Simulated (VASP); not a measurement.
Set up this calculation in VASP 6.6.1, as the native input.

- Task: relaxation of cell and atoms
- Functional: PBE
- Potentials or basis: VASP PAW PBE potentials, release 64 (Zn, Se, S)
- Cutoff: 600 eV
- k mesh: 4 × 4 × 2
- Occupations: gaussian, width 0.1 eV
- Spin: no spin polarisation
- Dipole correction: no
- Further INCAR settings: ALGO = Normal; EDIFF = 1e-06; IBRION = 2; EDIFFG = -0.04; NSW = 90; ISIF = 3

The structure of ZnSeS lies in POSCAR:

```
ZnSeS
1.0
    4.0477335673      0.0000000000      0.0000000000
    1.9284767919      4.7644515217      0.0000000000
    0.5993345591      1.7105707474      7.6202578288
Zn Se S
2 2 2
Direct
    0.5178585013      0.9609200420      0.9517272887
    0.6054147784      0.4393813473      0.4439185171
    0.4924580947      0.4883652729      0.1366989569
    0.4310054760      0.0284577618      0.6384171539
    0.9171143267      0.0829666412      0.0776658771
    0.0361488228      0.4999089349      0.5849055396
```

One way to write it, as run:

INCAR

```
SYSTEM = ZnSeS
PREC = Accurate
ENCUT = 600
EDIFF = 1E-6
ISMEAR = 0
SIGMA = 0.1
LREAL = .False.
LASPH = .True.
NELM = 60
ALGO = Normal
ISIF = 3
LWAVE = .False.
LCHARG = .False.
GGA = PE
IBRION = 2
NSW = 90
EDIFFG = -0.04
```

KPOINTS

```
Automatic mesh
0
Gamma
  4 4 2
  0 0 0
```

Potentials or basis: VASP PAW PBE potentials, release 64 (Zn, Se, S).

Run with:

```bash
$ cat potpaw_PBE.64/Zn/POTCAR potpaw_PBE.64/Se/POTCAR potpaw_PBE.64/S/POTCAR > POTCAR
$ mpirun -np 1 vasp_std > vasp.out
```

It gave:

```
Relaxed volume                        : 25.58 Å³/atom
Relaxed cell                          : a = 4.012 Å, b = 5.458 Å, c = 8.071 Å, α = 71.40°, β = 83.17°, γ = 66.41°
Space group after relaxing (to 0.1 Å) : P1 (No. 1)
Energy gained by relaxing             : 14.6 meV/atom
Ionic steps                           : 20
Pressure after relaxing               : -0.1 GPa
Largest force after relaxing          : 0.031 eV/Å
Band gap on the k mesh                : 0.92 eV (least direct gap 1.06 eV)
```

Wall time 17 min on 1 thread of Oxide Virtual Turin-like Processor (shared host), peak memory 0.32 GiB.
